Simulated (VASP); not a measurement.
# Sn2Te (Cmmm) in VASP: single point with PBE

Aim: the single point of Sn2Te with PBE.

Everything below comes from runs of VASP 6.6.1. Logs are shortened: lines on timing, memory, paths and dates and some standing lists are left out, and cuts for length are marked.

### 1 The cell of the first run

Symmetry: Cmmm, No. 65, orthorhombic system. The conventional cell has a = 5.931 Å, b = 6.028 Å, c = 6.140 Å, α = 90.00°, β = 90.00°, γ = 90.00°. Sn (site symmetry mmm) has 4 Te at 2.97 to 3.01 Å and 2 Sn at 3.07 Å within 3.9 Å. Within 4.0 Å of Sn (site symmetry mmm) lie 2 Sn at 3.07 Å. Within 3.9 Å of Te (site symmetry mmm) lie 4 Sn at 2.97 to 3.01 Å.

The cell was generated, and may not be a known phase.

### 2 Single point, PBE

INCAR reads:

```
PREC = Accurate
ENCUT = 500
EDIFF = 1E-6
ISMEAR = 0
SIGMA = 0.2
LREAL = F
LASPH = T
NELM = 120
ALGO = Normal
ISIF = 2
LWAVE = F
LCHARG = F
GGA = PE
NBANDS = 24
GGA_COMPAT = F
```

KPOINTS reads:

```
Automatic mesh
0
Gamma
  5 5 3
```

POSCAR reads:

```
Sn2Te
1.0
    2.9653750396     -3.0141210018      0.0000000000
    2.9653750396      3.0141210018      0.0000000000
    0.0000000000      0.0000000000      6.1395158223
Sn Te
2 1
Direct
    0.0000000000      0.0000000000      0.5000000000
    0.0000000000      0.0000000000      0.0000000000
    0.5000000000      0.5000000000      0.5000000000
```

Potentials or basis: VASP PAW PBE potentials, release 64 (Sn_d, Te).

On the command line:

```console
$ cat potpaw_PBE.64/Sn_d/POTCAR potpaw_PBE.64/Te/POTCAR > POTCAR
$ mpirun -np 1 vasp_std > vasp.out
```

OUTCAR:

```text
PREC = Accurate
   ENCUT = 500
   EDIFF = 1E-6
   ISMEAR = 0
   LREAL = F
   LASPH = T
   NELM = 120
   ISIF = 2
   GGA = PE

 ion  position               nearest neighbor table
   1  0.000  0.000  0.500-   3 2.97   3 2.97   3 3.01   3 3.01   2 3.07   2 3.07
   2  0.000  0.000  0.000-   1 3.07   1 3.07
   3  0.500  0.500  0.500-   1 2.97   1 2.97   1 3.01   1 3.01

  LATTYP: Found a base centered orthorhombic cell.
 ALAT       =     5.9307500792
 B/A-ratio  =     1.0164383802
 C/A-ratio  =     1.0352005632

  Lattice vectors:

 A1 = (   2.9653750396,  -3.0141210018,   0.0000000000)
 A2 = (   2.9653750396,   3.0141210018,   0.0000000000)
 A3 = (   0.0000000000,   0.0000000000,   6.1395158223)

Analysis of symmetry for initial positions (statically):
=====================================================================
 Subroutine PRICEL returns:
 Original cell was already a primitive cell.

 Routine SETGRP: Setting up the symmetry group for a
 base centered orthorhombic supercell.

 Subroutine GETGRP returns: Found  8 space group operations
 (whereof  8 operations were pure point group operations)
 out of a pool of  8 trial point group operations.

The static configuration has the point symmetry D_2h.

Analysis of symmetry for dynamics (positions and initial velocities):
=====================================================================
 Subroutine PRICEL returns:
 Original cell was already a primitive cell.

 Routine SETGRP: Setting up the symmetry group for a
 base centered orthorhombic supercell.

 Subroutine GETGRP returns: Found  8 space group operations
 (whereof  8 operations were pure point group operations)
 out of a pool of  8 trial point group operations.

The dynamic configuration has the point symmetry D_2h.

 Subroutine INISYM returns: Found  8 space group operations
 (whereof  8 operations are pure point group operations),
 and found     1 'primitive' translations

----------------------------------------------------------------------------------------

                                     Primitive cell

  volume of cell :     109.7500

  direct lattice vectors                    reciprocal lattice vectors
     2.965375040 -3.014121002  0.000000000     0.168612736 -0.165885842  0.000000000
     2.965375040  3.014121002  0.000000000     0.168612736  0.165885842  0.000000000
     0.000000000  0.000000000  6.139515822     0.000000000  0.000000000  0.162879294

  length of vectors
     4.228282694  4.228282694  6.139515822     0.236534072  0.236534072  0.162879294

  position of ions in fractional coordinates (direct lattice)
     0.000000000  0.000000000  0.500000000
     0.000000000  0.000000000  0.000000000
     0.500000000  0.500000000  0.500000000

  ion indices of the primitive-cell ions
   primitive index   ion index
                 1           1
                 2           2
                 3           3

----------------------------------------------------------------------------------------

 KPOINTS: Automatic mesh

Automatic generation of k-mesh.
 Grid dimensions read from file:
 generate k-points for:    5    5    3

 Generating k-lattice:

  Cartesian coordinates                     Fractional coordinates (reciprocal lattice)
     0.033722547 -0.033177168  0.000000000     0.200000000 -0.000000000  0.000000000
     0.033722547  0.033177168  0.000000000    -0.000000000  0.200000000  0.000000000
     0.000000000  0.000000000  0.054293098     0.000000000  0.000000000  0.333333333

  Length of vectors
     0.047306814  0.047306814  0.054293098

  Shift w.r.t. Gamma in fractional coordinates (k-lattice)
     0.000000000  0.000000000  0.000000000

 Subroutine IBZKPT returns following result:
 ===========================================

 Found     18 irreducible k-points:

 Following reciprocal coordinates:
            Coordinates               Weight
  0.000000  0.000000  0.000000      1.000000
  0.200000 -0.000000  0.000000      4.000000
  0.400000 -0.000000  0.000000      4.000000
  0.200000  0.200000  0.000000      2.000000
  0.400000  0.200000  0.000000      4.000000
 -0.400000  0.200000  0.000000      4.000000
[... 10 lines left out ...]
  0.400000  0.400000  0.333333      4.000000
 -0.400000  0.400000  0.333333      4.000000
   k-points           NKPTS =     18   k-points in BZ     NKDIM =     18   number of bands    NBANDS=     24
   number of dos      NEDOS =    301   number of ions     NIONS =      3
   total plane-waves  NPLWV =  49152
   dimension x,y,z NGX =    32 NGY =   32 NGZ =   48
   dimension x,y,z NGXF=    64 NGYF=   64 NGZF=   96
   ions per type =               2   1
   NGX,Y,Z   is equivalent  to a cutoff of  12.58, 12.58, 13.00 a.u.
   NGXF,Y,Z  is equivalent  to a cutoff of  25.16, 25.16, 25.99 a.u.
 SYSTEM =  unknown system
   PREC   = accura    normal or accurate (medium, high low for compatibility)
   ISTART =      0    job   : 0-new  1-cont  2-samecut
   ICHARG =      2    charge: 1-file 2-atom 10-const
   ISPIN  =      1    spin polarized calculation?
   LNONCOLLINEAR =      F non collinear calculations
   LSORBIT =      F    spin-orbit coupling
   LASPH  =      T    aspherical Exc in radial PAW
   ENCUT  =  500.0 eV  36.75 Ry    6.06 a.u.   7.71  7.71 11.19*2*pi/ulx,y,z
   NELM   =    120;   NELMIN=  2; NELMDL= -5     # of ELM steps
   EDIFF  = 0.1E-05   stopping-criterion for ELM
   LREAL  =      F    real-space projection
[... 7 lines left out ...]
   TEBEG  =    0.0;   TEEND  =   0.0 temperature during run
   PSTRESS=    0.0 pullay stress
   NELECT =      34.0000    total number of electrons
   NUPDOWN=      -1.0000    fix difference up-down
   EMIN   =  10.00;   EMAX   =-10.00  energy-range for DOS
   EFERMI =   0.00;   METHOD = LEGACY
   ISMEAR =     0;   SIGMA  =   0.20  broadening in eV -4-tet -1-fermi 0-gaus
   EFERMI_NEDOS =   21; number of points for ismear=-14 and -15
   IALGO  =     38    algorithm
   IMIX   =      4    mixing-type and parameters
     AMIX     =   0.40;   BMIX     =  1.00
     AMIX_MAG =   1.60;   BMIX_MAG =  1.00
  volume/ion in A,a.u.               =      36.58       246.88
  Fermi-wavevector in a.u.,A,eV,Ry     =   1.107728  2.093302 16.695172  1.227061
  Thomas-Fermi vector in A             =   2.244246
   LORBIT       =      0    0 simple, 1 ext, 2 COOP (PROOUT), +10 PAW based schemes
   GGA     = PE    functional components
   LHFCALC =     F    Hartree Fock is set to
   AEXX    =    0.0000 exact exchange contribution
   IVDW    =     0    specifies the selected vdW correction
   LEPSILON=     F    determine dielectric tensor
   LRPA    =     F    only Hartree local field effects (RPA)
 non-spin polarized calculation
 Gauss-broadening in eV      SIGMA  =   0.20
  energy-cutoff  :      500.00
  volume of cell :      109.75
 maximum number of plane-waves:      2807
   NGX = 15   NGY = 15   NGZ = 23

 number of electron      33.9999999 magnetization

 Free energy of the ion-electron system (eV)
  ---------------------------------------------------
  ext. energy  EPLUGINS =         0.00000000
  ---------------------------------------------------
  free energy    TOTEN  =        -9.88337147 eV

  energy without entropy =       -9.82814905  energy(sigma->0) =       -9.85576026

 E-fermi :   5.0284     XC(G=0):  -8.7748

 val. band max:        5.0120579105   @ k =   0.4000   0.4000   0.0000
 cond. band min:       5.0621701835   @ k =  -0.4000   0.4000   0.0000
 fundamental gap:      0.0501122730
 Fermi energy:         5.0283833462

 k-point     1 :       0.0000    0.0000    0.0000
  band No.  band energies     occupation
      1     -16.8058      2.00000
      2     -16.7136      2.00000
      3     -16.7105      2.00000
      4     -16.6973      2.00000
      5     -16.6897      2.00000
      6     -16.6863      2.00000
[... 16 lines left out ...]
     23      10.6623      0.00000
     24      11.6123      0.00000

 k-point     2 :       0.2000   -0.0000    0.0000
  band No.  band energies     occupation
      1     -16.8040      2.00000
      2     -16.7180      2.00000
      3     -16.7067      2.00000
      4     -16.6939      2.00000
      5     -16.6909      2.00000
      6     -16.6878      2.00000
[... 16 lines left out ...]
     23      10.8769      0.00000
     24      11.1092      0.00000

 k-point     3 :       0.4000   -0.0000    0.0000
  band No.  band energies     occupation
      1     -16.8013      2.00000
      2     -16.7252      2.00000
      3     -16.7003      2.00000
      4     -16.6928      2.00000
      5     -16.6910      2.00000
      6     -16.6884      2.00000
[... 16 lines left out ...]
     23      11.7623      0.00000
     24      12.4161      0.00000

 k-point     4 :       0.2000    0.2000    0.0000
  band No.  band energies     occupation
      1     -16.8022      2.00000
      2     -16.7229      2.00000
      3     -16.7029      2.00000
      4     -16.6921      2.00000
      5     -16.6903      2.00000
      6     -16.6882      2.00000
[... 16 lines left out ...]
     23      10.9919      0.00000
     24      11.9694      0.00000

 k-point     5 :       0.4000    0.2000    0.0000
  band No.  band energies     occupation
      1     -16.7995      2.00000
      2     -16.7310      2.00000
      3     -16.6965      2.00000
      4     -16.6940      2.00000
      5     -16.6907      2.00000
      6     -16.6871      2.00000
[... 16 lines left out ...]
     23      10.9735      0.00000
     24      11.1777      0.00000

 k-point     6 :      -0.4000    0.2000    0.0000
  band No.  band energies     occupation
      1     -16.7995      2.00000
      2     -16.7311      2.00000
      3     -16.6965      2.00000
      4     -16.6940      2.00000
      5     -16.6906      2.00000
      6     -16.6871      2.00000
[... 16 lines left out ...]
     23      10.8122      0.00000
     24      11.0725      0.00000
[... 217 lines left out ...]
 k-point    15 :      -0.4000    0.2000    0.3333
  band No.  band energies     occupation
      1     -16.7303      2.00000
      2     -16.7201      2.00000
      3     -16.6949      2.00000
      4     -16.6934      2.00000
      5     -16.6871      2.00000
      6     -16.6627      2.00000
[... 16 lines left out ...]
     23      10.3601      0.00000
     24      11.6714      0.00000

 k-point    16 :      -0.2000    0.2000    0.3333
  band No.  band energies     occupation
      1     -16.7236      2.00000
      2     -16.7214      2.00000
      3     -16.6998      2.00000
      4     -16.6933      2.00000
      5     -16.6930      2.00000
      6     -16.6602      2.00000
[... 16 lines left out ...]
     23      11.1789      0.00000
     24      11.7203      0.00000

 k-point    17 :       0.4000    0.4000    0.3333
  band No.  band energies     occupation
      1     -16.7396      2.00000
      2     -16.7168      2.00000
      3     -16.6966      2.00000
      4     -16.6880      2.00000
      5     -16.6804      2.00000
      6     -16.6626      2.00000
[... 16 lines left out ...]
     23      10.8567      0.00000
     24      11.5968      0.00000

 k-point    18 :      -0.4000    0.4000    0.3333
  band No.  band energies     occupation
      1     -16.7397      2.00000
      2     -16.7168      2.00000
      3     -16.6966      2.00000
      4     -16.6880      2.00000
      5     -16.6804      2.00000
      6     -16.6625      2.00000
[... 16 lines left out ...]
     23      10.6842      0.00000
     24      11.4492      0.00000

------------------------ aborting loop because EDIFF is reached ----------------------------------------

  FORCE on cell =-STRESS in cart. coord.  units (eV):
  Direction    XX          YY          ZZ          XY          YZ          ZX
  --------------------------------------------------------------------------------------
  -------------------------------------------------------------------------------------
  Total        0.4037918     -0.2092618     -0.0929412      0.0000000      0.0000000      0.0000000
  in kB        5.8947270     -3.0548936     -1.3567959      0.0000000      0.0000000      0.0000000
  external PRESSURE =       0.4943458 kB  Pullay stress =       0.0000000 kB

 VOLUME and BASIS-vectors are now :
 -----------------------------------------------------------------------------
  energy-cutoff  :      500.00
  volume of cell :      109.75
      direct lattice vectors                 reciprocal lattice vectors
     2.965375040 -3.014121002  0.000000000     0.168612736 -0.165885842  0.000000000
     2.965375040  3.014121002  0.000000000     0.168612736  0.165885842  0.000000000
     0.000000000  0.000000000  6.139515822     0.000000000  0.000000000  0.162879294

 POSITION                                       TOTAL-FORCE (eV/Angst)
 -----------------------------------------------------------------------------------
      0.00000      0.00000      3.06976         0.000000      0.000000      0.000000
      0.00000      0.00000      0.00000         0.000000      0.000000      0.000000
      2.96538      0.00000      3.06976        -0.000000     -0.000000      0.000000
 -----------------------------------------------------------------------------------
    total drift:                                0.000000      0.000000      0.000000

  FREE ENERGIE OF THE ION-ELECTRON SYSTEM (eV)
  ---------------------------------------------------
  free  energy   TOTEN  =        -9.8833714732 eV

  energy  without entropy=       -9.8281490484  energy(sigma->0) =       -9.85576026
```

It used 37 s of CPU time on 1 thread of Intel Xeon 8481C (shared host).

Results:

* Free energy: -9.8834 eV
* Pressure: 0.0 GPa
* Band gap on the k mesh: zero (bands 17 and 18 overlap by 1.08 eV)

Caveat: spin-orbit coupling is left out, which moves the levels of the heavy elements.

The gap in the log of VASP goes by the Fermi energy; the results here count the filled bands.